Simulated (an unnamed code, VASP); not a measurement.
# One calculation of LaMnIn, two programs

File INCAR:

```
PREC = Accurate
ENCUT = 500
EDIFF = 1E-6
ISMEAR = -1
SIGMA = 0.1
LREAL = False
LASPH = True
NELM = 200
ALGO = Normal
ISIF = 2
LWAVE = False
LCHARG = False
ISPIN = 2
MAGMOM = 0 4 0
LORBIT = 11
LMAXMIX = 6
GGA = PE
IVDW = 12
NBANDS = 30
GGA_COMPAT = False
```

The input KPOINTS:

```
Automatic mesh
0
Gamma
  8 8 7
```

Contents of POSCAR:

```
LaMnIn
1.0
    4.5933407500      0.0000000000      0.0000000000
   -2.2966703800      3.9779497800      0.0000000000
    0.0000000000      0.0000000000      4.0965590000
La Mn In
1 1 1
Direct
    0.0000000000      0.0000000000      0.0000000000
    0.6666666700      0.3333333300      0.5000000000
    0.3333333300      0.6666666700      0.5000000000
```

Input for the unnamed code:

```yaml
crystal:
  lattice:
    - [4.59334075, 0.0, 0.0]
    - [-2.29667038, 3.97794978, 0.0]
    - [0.0, 0.0, 4.096559]
  atoms:
    - { symbol: La, position: [0.0, 0.0, 0.0] }
    - { symbol: Mn, position: [0.66666667, 0.33333333, 0.5] }
    - { symbol: In, position: [0.33333333, 0.66666667, 0.5] }
kpoints:
  mp_grid:
    grid: [8, 8, 7]
hamiltonian:
  xc: pbe
  dispersion: d3bj
  pseudopotentials:
    kind: paw
magnetization:
  spin_polarized: true
  per_species:
    Mn: 4.0
scf:
  occupations:
    method: fermi_dirac
output:
  forces: true
  stress: true
  eigenvalues: true
```

Alike in both runs: task single point; functional PBE; dispersion D3(BJ); k mesh 8 × 8 × 7; collinear spin.

|  | VASP | unnamed code |
| --- | --- | --- |
| version | VASP 6.6.1 | unnamed code |
| potentials or method | VASP PAW PBE potentials, release 64 (La, Mn_pv, In_d), cutoff 500 eV | plane waves, PAW |
| occupations | fermi-dirac, width 0.1 eV | fermi-dirac |
| valence electrons in the cell | 37 | 39 |

VASP gave:

| Item | Value |
| --- | --- |
| gap on the k mesh at the Fermi level (eV) | none |
| pressure (GPa) | 2.6 |
| traceless stress, the component that is largest in VASP (GPa) | -2.70 |
| net moment per atom (μB) | 1.07 |
| size of the moment on the site where the two differ most (μB) | 0.09 |

Question: Which values does the unnamed code return?

Answer: gap on the k mesh at the Fermi level (eV): none; pressure (GPa): 2.7; traceless stress, the component that is largest in VASP (GPa): -2.71; net moment per atom (μB): 1.07; size of the moment on the site where the two differ most (μB): 0.05.

Site moments also hang on the region over which each program counts them. A gap of «none» marks a metal or a gap that the smearing closes. VASP's potentials hold 37 valence electrons a cell and the unnamed code's 39, so a difference there can come from the potentials and not from the codes.

Neither program's run includes spin-orbit coupling.

Cost of the runs:

- unnamed code: 27 s of wall time on 1 thread of an Arm Neoverse V1.

Each run was timed once on a host shared with other jobs, which can slow it. A time includes anything else that the run computed. The unnamed code was a development build. These times show the scale of the cost.
